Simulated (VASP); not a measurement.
A run of VASP 6.6.1:

The input INCAR:

```
  ALGO = Normal
  EDIFF = 1E-6
  ENCUT = 520
  GGA = PS
  ISIF = 2
  ISMEAR = 0
  LASPH = True
  LCHARG = False
  LREAL = False
  LWAVE = False
  NBANDS = 16
  NELM = 60
  PREC = Accurate
  SIGMA = 0.02
```

File KPOINTS:

```
k-points
0
Gamma
  8 8 8
```

Contents of POSCAR:

```
ZnSe
1.0
    0.0000000000      2.7809779680      2.7753103680
    2.8206511680      0.0000000000      2.7753103680
    2.8206511680      2.7809779680      0.0000000000
Zn Se
1 1
Direct
    0.0000000000      0.0000000000      0.0000000000
    0.7500000000      0.7500000000      0.7500000000
```

Potentials or basis: VASP PAW PBE potentials, release 64 (Zn, Se).

Run with:

```console
$ cat potpaw_PBE.64/Zn/POTCAR potpaw_PBE.64/Se/POTCAR > POTCAR
$ mpirun -np 1 vasp_std > vasp.out
```

Hardware: 1 thread of Intel Xeon 8259CL, with other jobs on the host.

**Question.** Estimate the wall time of this run.

**Answer.** Wall time 92 s on 1 thread of Intel Xeon 8259CL (shared host), peak memory 0.21 GiB. Counts: scf iterations 12, k points 95.
